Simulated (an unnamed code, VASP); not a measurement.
Two plane-wave programs on MgSe

Contents of POSCAR:

```
MgSe
1.0
    3.8460412518     -0.0198071124      0.0000000000
   -1.9401740885      3.3406729843      0.0000000000
    0.0000000000      0.0000000000      6.4160308838
Mg Se
2 2
Direct
    0.0000000000      0.0000000000      0.0000000000
    0.0000000000      0.0000000000      0.5000000000
    0.3333333333      0.6666666667      0.2500000000
    0.6666666667      0.3333333333      0.7500000000
```

INCAR.step1

```
SYSTEM = MgSe
ALGO = Normal
EDIFF = 1E-4
ENCUT = 520
GGA = PE
ISMEAR = 0
LASPH = .TRUE.
LCHARG = .FALSE.
LREAL = .FALSE.
LWAVE = .TRUE.
NBANDS = 16
NELM = 100
PREC = Accurate
SIGMA = 0.01
```

Contents of INCAR.step2:

```
SYSTEM = MgSe
ALGO = Normal
EDIFF = 1E-7
ENCUT = 520
ISIF = 2
ISMEAR = 0
ISTART = 1
LASPH = .TRUE.
LCHARG = .TRUE.
LELF = .TRUE.
LMIXTAU = .TRUE.
LREAL = .FALSE.
LVHAR = .TRUE.
LWAVE = .FALSE.
METAGGA = R2SCAN
NBANDS = 16
NELM = 100
PREC = Accurate
SIGMA = 0.01
```

The input KPOINTS:

```
k-points
0
G
  12 12 4
  0 0 0
```

Input for the unnamed code:

```yaml
crystal:
  lattice:
    - [3.8460412518, -0.0198071124, 0.0]
    - [-1.9401740885, 3.3406729843, 0.0]
    - [0.0, 0.0, 6.4160308838]
  atoms:
    - { symbol: Mg, position: [0.0, 0.0, 0.0] }
    - { symbol: Mg, position: [0.0, 0.0, 0.5] }
    - { symbol: Se, position: [0.3333333333, 0.6666666667, 0.25] }
    - { symbol: Se, position: [0.6666666667, 0.3333333333, 0.75] }
kpoints:
  mp_grid: { grid: [12, 12, 4] }
  band_path:
    path:
      - [0.0, 0.0, 0.0]
      - [0.5, 0.0, 0.0]
      - [0.3333333333, 0.3333333333, 0.0]
      - [0.0, 0.0, 0.5]
      - [0.5, 0.0, 0.5]
      - [0.3333333333, 0.3333333333, 0.5]
    npoints: 1
hamiltonian:
  xc: r2scan
scf:
  occupations: { method: fixed }
  n_extra_bands: 5
output:
  forces: true
  stress: true
  eigenvalues: true
```

Change from the starting cell: shear_xy strain -1.0%.

Alike in both runs: task single point; functional r2SCAN; k mesh 12 × 12 × 4; no spin polarisation.

```csv
,VASP,unnamed code
version,VASP 6.6.1,unnamed code
potentials or method,"VASP PAW PBE potentials, release 64 (Mg, Se)","plane waves, PAW"
plane-wave cutoff (eV),520,500
occupations,"gaussian, width 0.01 eV",fixed
valence electrons in the cell,16,52
```

|  | VASP | unnamed code | unnamed code less VASP |
| --- | --- | --- | --- |
| gap on the k mesh at the Fermi level (eV) | 3.07 | 3.11 | +0.036 |
| pressure (GPa) | -0.3 | 0.0 | +0.30 |
| traceless stress, the component that is largest in VASP (GPa) | 0.38 | 0.38 | +0.001 |

VASP's potentials were made for PBE, not for r2SCAN. VASP's potentials hold 16 valence electrons a cell and the unnamed code's 52, so a difference there can come from the potentials and not from the codes.
